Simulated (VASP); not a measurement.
# RaB (Fm-3m) in VASP: a series of runs

The runs below take RaB through single point, with PBEsol.

Program: VASP 6.6.1. These are calculated values, not measurements. Logs are shortened: lines on timing, memory, paths and dates and some standing lists are left out, and cuts for length are marked.

**1. The cell of the first run**

Symmetry: Fm-3m, No. 225, cubic system. Conventional cell: a = 6.521 Å, b = 6.521 Å, c = 6.521 Å, α = 90.00°, β = 90.00°, γ = 90.00°. Within 4.3 Å of Ra (site symmetry m-3m) lie 6 B at 3.26 Å. Within 4.3 Å of B (site symmetry m-3m) lie 6 Ra at 3.26 Å.

**2. Single point, PBEsol**

Contents of INCAR:

```
SYSTEM = RaB
PREC = Accurate
ENCUT = 520
EDIFF = 1E-7
ISMEAR = 0
SIGMA = 0.05
LREAL = .FALSE.
LASPH = .TRUE.
NELM = 100
ALGO = Normal
ISIF = 2
LWAVE = .FALSE.
LCHARG = .FALSE.
GGA = PS
NBANDS = 14
```

Contents of KPOINTS:

```
Automatic mesh
0
G
  8 8 8
  0 0 0
```

Contents of POSCAR:

```
RaB
1.0
    0.0000000000      3.2602908519      3.2602908519
    3.2602908519      0.0000000000      3.2602908519
    3.2602908519      3.2602908519      0.0000000000
Ra B
1 1
Direct
    0.5000000000      0.5000000000      0.5000000000
    0.0000000000      0.0000000000      0.0000000000
```

Potentials or basis: VASP PAW PBE potentials, release 64 (Ra_sv, B).

Launch:

```
$ cat potpaw_PBE.64/Ra_sv/POTCAR potpaw_PBE.64/B/POTCAR > POTCAR
$ mpirun -np 1 vasp_std > vasp.out
```

OUTCAR:

```text
SYSTEM = RaB
   PREC = Accurate
   ENCUT = 520
   EDIFF = 1E-7
   ISMEAR = 0
   LREAL = .FALSE.
   LASPH = .TRUE.
   NELM = 100
   ISIF = 2
   GGA = PS

 ion  position               nearest neighbor table
   1  0.500  0.500  0.500-
   2  0.000  0.000  0.000-

  LATTYP: Found a face centered cubic cell.
 ALAT       =     6.5205817038

  Lattice vectors:

 A1 = (   0.0000000000,   3.2602908519,   3.2602908519)
 A2 = (   3.2602908519,   0.0000000000,   3.2602908519)
 A3 = (   3.2602908519,   3.2602908519,   0.0000000000)

Analysis of symmetry for initial positions (statically):
=====================================================================
 Subroutine PRICEL returns:
 Original cell was already a primitive cell.

 Routine SETGRP: Setting up the symmetry group for a
 face centered cubic supercell.

 Subroutine GETGRP returns: Found 48 space group operations
 (whereof 48 operations were pure point group operations)
 out of a pool of 48 trial point group operations.

The static configuration has the point symmetry O_h .

Analysis of symmetry for dynamics (positions and initial velocities):
=====================================================================
 Subroutine PRICEL returns:
 Original cell was already a primitive cell.

 Routine SETGRP: Setting up the symmetry group for a
 face centered cubic supercell.

 Subroutine GETGRP returns: Found 48 space group operations
 (whereof 48 operations were pure point group operations)
 out of a pool of 48 trial point group operations.

The dynamic configuration has the point symmetry O_h .

 Subroutine INISYM returns: Found 48 space group operations
 (whereof 48 operations are pure point group operations),
 and found     1 'primitive' translations

----------------------------------------------------------------------------------------

                                     Primitive cell

  volume of cell :      69.3105

  direct lattice vectors                    reciprocal lattice vectors
     0.000000000  3.260290852  3.260290852    -0.153360551  0.153360551  0.153360551
     3.260290852  0.000000000  3.260290852     0.153360551 -0.153360551  0.153360551
     3.260290852  3.260290852  0.000000000     0.153360551  0.153360551 -0.153360551

  length of vectors
     4.610747540  4.610747540  4.610747540     0.265628265  0.265628265  0.265628265

  position of ions in fractional coordinates (direct lattice)
     0.500000000  0.500000000  0.500000000
     0.000000000  0.000000000  0.000000000

  ion indices of the primitive-cell ions
   primitive index   ion index
                 1           1
                 2           2

----------------------------------------------------------------------------------------

 KPOINTS: Automatic mesh

Automatic generation of k-mesh.
 Grid dimensions read from file:
 generate k-points for:    8    8    8

 Generating k-lattice:

  Cartesian coordinates                     Fractional coordinates (reciprocal lattice)
    -0.019170069  0.019170069  0.019170069     0.125000000  0.000000000  0.000000000
     0.019170069 -0.019170069  0.019170069     0.000000000  0.125000000  0.000000000
     0.019170069  0.019170069 -0.019170069     0.000000000  0.000000000  0.125000000

  Length of vectors
     0.033203533  0.033203533  0.033203533

  Shift w.r.t. Gamma in fractional coordinates (k-lattice)
     0.000000000  0.000000000  0.000000000

 Subroutine IBZKPT returns following result:
 ===========================================

 Found     29 irreducible k-points:

 Following reciprocal coordinates:
            Coordinates               Weight
  0.000000  0.000000  0.000000      1.000000
  0.125000  0.000000  0.000000      8.000000
  0.250000  0.000000  0.000000      8.000000
  0.375000  0.000000  0.000000      8.000000
  0.500000  0.000000  0.000000      4.000000
  0.125000  0.125000  0.000000      6.000000
[... 16 lines left out ...]
  0.500000  0.250000  0.125000     48.000000
 -0.375000  0.250000  0.125000     24.000000
 [... further k-points ...]
   k-points           NKPTS =     29   k-points in BZ     NKDIM =     29   number of bands    NBANDS=     14
   number of dos      NEDOS =    301   number of ions     NIONS =      2
   total plane-waves  NPLWV =  46656
   dimension x,y,z NGX =    36 NGY =   36 NGZ =   36
   dimension x,y,z NGXF=    72 NGYF=   72 NGZF=   72
   ions per type =               1   1
   NGX,Y,Z   is equivalent  to a cutoff of  12.98, 12.98, 12.98 a.u.
   NGXF,Y,Z  is equivalent  to a cutoff of  25.96, 25.96, 25.96 a.u.
 SYSTEM =  RaB
   PREC   = accura    normal or accurate (medium, high low for compatibility)
   ISTART =      0    job   : 0-new  1-cont  2-samecut
   ICHARG =      2    charge: 1-file 2-atom 10-const
   ISPIN  =      1    spin polarized calculation?
   LNONCOLLINEAR =      F non collinear calculations
   LSORBIT =      F    spin-orbit coupling
   LASPH  =      T    aspherical Exc in radial PAW
   ENCUT  =  520.0 eV  38.22 Ry    6.18 a.u.   8.57  8.57  8.57*2*pi/ulx,y,z
   NELM   =    100;   NELMIN=  2; NELMDL= -5     # of ELM steps
   EDIFF  = 0.1E-06   stopping-criterion for ELM
   LREAL  =      F    real-space projection
   EDIFFG = 0.1E-05   stopping-criterion for IOM
   NSW    =      0    number of steps for IOM
   IBRION =     -1    ionic relax: 0-MD 1-quasi-New 2-CG
   NFREE  =      0    steps in history (QN), initial steepest desc. (CG)
   ISIF   =      2    stress and relaxation
   ISYM   =      2    0-nonsym 1-usesym 2-fastsym
   POTIM  = 0.5000    time-step for ionic-motion
   TEBEG  =    0.0;   TEEND  =   0.0 temperature during run
   PSTRESS=    0.0 pullay stress
   NELECT =      13.0000    total number of electrons
   NUPDOWN=      -1.0000    fix difference up-down
   EMIN   =  10.00;   EMAX   =-10.00  energy-range for DOS
[... 5 lines left out ...]
     AMIX     =   0.40;   BMIX     =  1.00
     AMIX_MAG =   1.60;   BMIX_MAG =  1.00
  volume/ion in A,a.u.               =      34.66       233.87
  Fermi-wavevector in a.u.,A,eV,Ry     =   0.937108  1.770877 11.948245  0.878171
  Thomas-Fermi vector in A             =   2.064185
   LORBIT       =      0    0 simple, 1 ext, 2 COOP (PROOUT), +10 PAW based schemes
   GGA     = PS    functional components
   LHFCALC =     F    Hartree Fock is set to
   AEXX    =    0.0000 exact exchange contribution
   IVDW    =     0    specifies the selected vdW correction
   LEPSILON=     F    determine dielectric tensor
   LRPA    =     F    only Hartree local field effects (RPA)
 non-spin polarized calculation
 Gauss-broadening in eV      SIGMA  =   0.05
  energy-cutoff  :      520.00
  volume of cell :       69.31
 maximum number of plane-waves:      1892
 NGX is ok and might be reduce to    36
   NGX = 17   NGY = 17   NGZ = 17

 number of electron      13.0000001 magnetization

 Free energy of the ion-electron system (eV)
  ---------------------------------------------------
  ext. energy  EPLUGINS =         0.00000000
  ---------------------------------------------------
  free energy    TOTEN  =        -5.69212694 eV

  energy without entropy =       -5.68785697  energy(sigma->0) =       -5.68999195

 E-fermi :   2.7055     XC(G=0):  -8.6064

 val. band max:        2.6924163210   @ k =   0.1250   0.1250   0.0000
 cond. band min:       2.7238716973   @ k =  -0.2500   0.3750   0.1250
 fundamental gap:      0.0314553763
 Fermi energy:         2.7054830076

 k-point     1 :       0.0000    0.0000    0.0000
  band No.  band energies     occupation
      1     -26.9372      2.00000
      2      -8.4509      2.00000
      3      -8.4509      2.00000
      4      -8.4509      2.00000
      5      -3.4822      2.00000
      6       3.7261      0.00000
      7       3.7261      0.00000
      8       3.7261      0.00000
      9       5.4807      0.00000
     10       5.4807      0.00000
     11       5.4807      0.00000
     12       5.9096      0.00000
     13       6.9936      0.00000
     14       6.9936      0.00000

 k-point     2 :       0.1250    0.0000    0.0000
  band No.  band energies     occupation
      1     -26.9332      2.00000
      2      -8.5866      2.00000
      3      -8.4605      2.00000
      4      -8.4605      2.00000
      5      -3.2383      2.00000
      6       3.0507      0.00000
      7       3.4102      0.00000
      8       3.4102      0.00000
      9       5.4247      0.00000
     10       5.7287      0.00000
     11       5.7287      0.00000
     12       6.5723      0.00000
     13       7.5205      0.00000
     14       7.5205      0.00000

 k-point     3 :       0.2500    0.0000    0.0000
  band No.  band energies     occupation
      1     -26.9233      2.00000
      2      -8.8786      2.00000
      3      -8.4833      2.00000
      4      -8.4833      2.00000
      5      -2.6500      2.00000
      6       1.9740      2.00000
      7       2.8683      0.00000
      8       2.8683      0.00000
      9       5.5457      0.00000
     10       6.3880      0.00000
     11       6.3880      0.00000
     12       7.7235      0.00000
     13       8.7156      0.00000
     14       8.7156      0.00000
[... 324 lines left out ...]
 k-point    23 :       0.5000    0.2500    0.1250
  band No.  band energies     occupation
      1     -26.9080      2.00000
      2      -9.0536      2.00000
      3      -8.6934      2.00000
      4      -8.5601      2.00000
      5      -2.1828      2.00000
      6       1.4685      2.00000
      7       2.5956      1.99812
      8       2.8701      0.00000
      9       5.4884      0.00000
     10       7.5377      0.00000
     11       7.8180      0.00000
     12       8.2995      0.00000
     13       9.1712      0.00000
     14      10.4250      0.00000

 k-point    24 :      -0.3750    0.2500    0.1250
  band No.  band energies     occupation
      1     -26.9047      2.00000
      2      -9.1072      2.00000
      3      -8.7113      2.00000
      4      -8.5831      2.00000
      5      -2.0700      2.00000
      6       1.3719      2.00000
      7       2.6259      1.97558
      8       2.6859      1.42094
      9       6.2455      0.00000
     10       6.5637      0.00000
     11       8.4633      0.00000
     12       8.8887      0.00000
     13       9.5446      0.00000
     14      10.2171      0.00000

 [... further k-points ...]

------------------------ aborting loop because EDIFF is reached ----------------------------------------

  FORCE on cell =-STRESS in cart. coord.  units (eV):
  Direction    XX          YY          ZZ          XY          YZ          ZX
  --------------------------------------------------------------------------------------
  -------------------------------------------------------------------------------------
  Total       -1.5612535     -1.5612535     -1.5612535     -0.0000000      0.0000000      0.0000000
  in kB      -36.0898410    -36.0898410    -36.0898410     -0.0000000      0.0000000      0.0000000
  external PRESSURE =     -36.0898410 kB  Pullay stress =       0.0000000 kB

 VOLUME and BASIS-vectors are now :
 -----------------------------------------------------------------------------
  energy-cutoff  :      520.00
  volume of cell :       69.31
      direct lattice vectors                 reciprocal lattice vectors
     0.000000000  3.260290852  3.260290852    -0.153360551  0.153360551  0.153360551
     3.260290852  0.000000000  3.260290852     0.153360551 -0.153360551  0.153360551
     3.260290852  3.260290852  0.000000000     0.153360551  0.153360551 -0.153360551

 POSITION                                       TOTAL-FORCE (eV/Angst)
 -----------------------------------------------------------------------------------
      3.26029      3.26029      3.26029         0.000000     -0.000000     -0.000000
      0.00000      0.00000      0.00000        -0.000000      0.000000      0.000000
 -----------------------------------------------------------------------------------
    total drift:                                0.000000      0.000000      0.000000

  FREE ENERGIE OF THE ION-ELECTRON SYSTEM (eV)
  ---------------------------------------------------
  free  energy   TOTEN  =        -5.6921269392 eV

  energy  without entropy=       -5.6878569680  energy(sigma->0) =       -5.68999195
```

It took 15 s on 1 thread of Intel Xeon 6975P-C (Granite Rapids), shared host; peak memory 0.22 GiB.

What came out:

- Free energy: -5.6921 eV
- Pressure: -3.6 GPa
- Band gap on the k mesh: zero (an odd number of electrons rules out a gap without spin polarisation)

Caveat: the cell stands under tension; the PAW data sets were made with another functional, which shifts forces and pressure a little; spin-orbit coupling is left out, which moves the levels of the heavy elements; an odd number of electrons without spin polarisation forces a metal; a magnetic or distorted state may lie lower.

**3. Single point, PBEsol (29.03 Å³/atom)**

This run uses another cell than the first one, of 29.03 Å³/atom.

Contents of INCAR:

```
ALGO = Normal ; EDIFF = 1E-7
ENCUT = 520 ; GGA = PS
ISIF = 2 ; ISMEAR = 0
LASPH = True ; LCHARG = False
LREAL = False ; LWAVE = False
NBANDS = 14 ; NELM = 80
PREC = Accurate ; SIGMA = 0.05
```

Contents of KPOINTS:

```
k-points
0
Gamma
  8 8 8
```

Contents of POSCAR:

```
RaB
1.0
    0.0000000000      3.0735082716      3.0735082716
    3.0735082716      0.0000000000      3.0735082716
    3.0735082716      3.0735082716      0.0000000000
Ra B
1 1
Direct
    0.5000000000      0.5000000000      0.5000000000
    0.0000000000      0.0000000000      0.0000000000
```

Potentials or basis: VASP PAW PBE potentials, release 64 (Ra_sv, B).

Launch:

```
$ cat potpaw_PBE.64/Ra_sv/POTCAR potpaw_PBE.64/B/POTCAR > POTCAR
$ mpirun -np 1 vasp_std > vasp.out
```

OUTCAR:

```text
EDIFF = 1E-7
   ENCUT = 520
   GGA = PS
   ISIF = 2
   ISMEAR = 0
   LASPH = True
   LREAL = False
   NELM = 80
   PREC = Accurate

 ion  position               nearest neighbor table
   1  0.500  0.500  0.500-
   2  0.000  0.000  0.000-

  LATTYP: Found a face centered cubic cell.
 ALAT       =     6.1470165432

  Lattice vectors:

 A1 = (   0.0000000000,   3.0735082716,   3.0735082716)
[... 590 lines left out ...]
     14      11.9459      0.00000

 [... further k-points ...]

------------------------ aborting loop because EDIFF is reached ----------------------------------------

  FORCE on cell =-STRESS in cart. coord.  units (eV):
  Direction    XX          YY          ZZ          XY          YZ          ZX
  --------------------------------------------------------------------------------------
  -------------------------------------------------------------------------------------
  Total        0.0116787      0.0116787      0.0116787      0.0000000      0.0000000      0.0000000
  in kB        0.3222334      0.3222334      0.3222334      0.0000000      0.0000000      0.0000000
  external PRESSURE =       0.3222334 kB  Pullay stress =       0.0000000 kB

 VOLUME and BASIS-vectors are now :
 -----------------------------------------------------------------------------
  energy-cutoff  :      520.00
  volume of cell :       58.07
      direct lattice vectors                 reciprocal lattice vectors
     0.000000000  3.073508272  3.073508272    -0.162680545  0.162680545  0.162680545
     3.073508272  0.000000000  3.073508272     0.162680545 -0.162680545  0.162680545
     3.073508272  3.073508272  0.000000000     0.162680545  0.162680545 -0.162680545

 POSITION                                       TOTAL-FORCE (eV/Angst)
 -----------------------------------------------------------------------------------
      3.07351      3.07351      3.07351         0.000000      0.000000      0.000000
      0.00000      0.00000      0.00000         0.000000      0.000000      0.000000
 -----------------------------------------------------------------------------------
    total drift:                                0.000000     -0.000000      0.000000

  FREE ENERGIE OF THE ION-ELECTRON SYSTEM (eV)
  ---------------------------------------------------
  free  energy   TOTEN  =        -5.8316663872 eV

  energy  without entropy=       -5.8273537160  energy(sigma->0) =       -5.82951005
```

OSZICAR:

```text
N       E                     dE             d eps       ncg     rms          rms(c)
DAV:   1     0.749095821451E+02    0.74910E+02   -0.49588E+03   812   0.758E+02
DAV:   2     0.782864026113E-01   -0.74831E+02   -0.71843E+02  1014   0.176E+02
DAV:   3    -0.587763052511E+01   -0.59559E+01   -0.58781E+01  1162   0.511E+01
DAV:   4    -0.613854747051E+01   -0.26092E+00   -0.26072E+00  1396   0.992E+00
DAV:   5    -0.614055577027E+01   -0.20083E-02   -0.20082E-02  1146   0.769E-01    0.849E+00
DAV:   6    -0.584893677149E+01    0.29162E+00   -0.47736E-01  1094   0.295E+00    0.571E+00
DAV:   7    -0.583283299003E+01    0.16104E-01   -0.21556E-01  1114   0.188E+00    0.354E+00
DAV:   8    -0.583426689017E+01   -0.14339E-02   -0.42322E-02  1034   0.118E+00    0.246E+00
DAV:   9    -0.583162252525E+01    0.26444E-02   -0.71305E-03  1058   0.507E-01    0.239E-01
DAV:  10    -0.583169520635E+01   -0.72681E-04   -0.67934E-04  1132   0.144E-01    0.250E-01
DAV:  11    -0.583166724478E+01    0.27962E-04   -0.16702E-04  1058   0.694E-02    0.539E-02
DAV:  12    -0.583166653812E+01    0.70666E-06   -0.10206E-05  1130   0.221E-02    0.284E-02
DAV:  13    -0.583166636903E+01    0.16909E-06   -0.14271E-06  1090   0.609E-03    0.473E-04
DAV:  14    -0.583166638717E+01   -0.18132E-07   -0.84011E-08   830   0.199E-03
   1 F= -.58316664E+01 E0= -.58295101E+01  d E =-.431267E-02
```

Wall time 10 s (1 thread of Intel Xeon 6975P-C (Granite Rapids), shared host); peak memory 0.19 GiB.

Results:

```yaml
Free_energy: -5.8317 eV
Pressure: 0.0 GPa
Band_gap_on_the_k_mesh: zero (an odd number of electrons rules out a gap without spin polarisation)
```

Caveat: the PAW data sets were made with another functional, which shifts forces and pressure a little; spin-orbit coupling is left out, which moves the levels of the heavy elements; an odd number of electrons without spin polarisation forces a metal; a magnetic or distorted state may lie lower.

**4. Single point, PBEsol (30.20 Å³/atom)**

This run uses another cell than the first one, of 30.20 Å³/atom.

Contents of INCAR:

```
SYSTEM = RaB
PREC = Accurate ; ENCUT = 520
EDIFF = 1E-6 ; ISMEAR = 0
SIGMA = 0.05 ; LREAL = .False.
LASPH = .True. ; NELM = 60
ALGO = Normal ; ISIF = 2
LWAVE = .False. ; LCHARG = .False.
GGA = PS ; NBANDS = 14
```

Contents of KPOINTS:

```
Automatic mesh
0
Gamma
  8 8 8
  0 0 0
```

Contents of POSCAR:

```
RaB
1.0
    0.0000000000      3.1139538081      3.1139538081
    3.1139538081      0.0000000000      3.1139538081
    3.1139538081      3.1139538081      0.0000000000
Ra B
1 1
Direct
    0.5000000000      0.5000000000      0.5000000000
    0.0000000000      0.0000000000      0.0000000000
```

Launch:

```
$ cat potpaw_PBE.64/Ra_sv/POTCAR potpaw_PBE.64/B/POTCAR > POTCAR
$ mpirun -np 1 vasp_std > vasp.out
```

It took 13 s on 1 thread of Intel Xeon 6975P-C (Granite Rapids), shared host; peak memory 0.22 GiB.

Results (log left out):

| Quantity | Value |
| --- | --- |
| Free energy | -5.8255 eV |
| Pressure | -0.9 GPa |
| Band gap on the k mesh | zero (an odd number of electrons rules out a gap without spin polarisation) |

Levels at points of the mesh, in eV from the Fermi level:
| k point | band 3 | band 4 | band 5 | band 6 | band 7 | band 8 | band 9 | band 10 |
| --- | --- | --- | --- | --- | --- | --- | --- | --- |
| (0.00, 0.00, 0.00) | -10.91 | -10.91 | -6.45 | 1.04 | 1.04 | 1.04 | 2.80 | 2.80 |
| (0.50, 0.00, 0.00) | -11.00 | -11.00 | -4.09 | -2.30 | -0.59 | -0.59 | 4.47 | 5.36 |
| (0.50, 0.50, 0.00) | -11.29 | -11.29 | -5.80 | 0.48 | 0.78 | 1.09 | 1.09 | 6.32 |

Caveat: the PAW data sets were made with another functional, which shifts forces and pressure a little; spin-orbit coupling is left out, which moves the levels of the heavy elements; an odd number of electrons without spin polarisation forces a metal; a magnetic or distorted state may lie lower.

**5. The runs side by side**

| cell | gap on the mesh (eV) | pressure (GPa) |
| --- | --- | --- |
| a = 4.611 Å, angles 60.0°, 2 atoms | none | -3.6 |
| a = 4.347 Å, angles 60.0°, 2 atoms | none | 0.0 |
| a = 4.404 Å, angles 60.0°, 2 atoms | none | -0.9 |

Alike in all rows: task single point; level PBEsol; potentials or basis VASP PAW PBE potentials, release 64 (Ra_sv, B); no spin polarisation; k mesh 8 × 8 × 8; cutoff (eV) 520; smearing gaussian 0.05 eV.

Caveats: the PAW data sets were made with another functional, which shifts forces and pressure a little; spin-orbit coupling is left out, which moves the levels of the heavy elements; an odd number of electrons without spin polarisation forces a metal; a magnetic or distorted state may lie lower; the cell stands under tension (at least some runs).

Total energies depend on the potentials used, so only differences within one code and one set of settings carry meaning.

The gap in the log of VASP goes by the Fermi energy; the results here count the filled bands.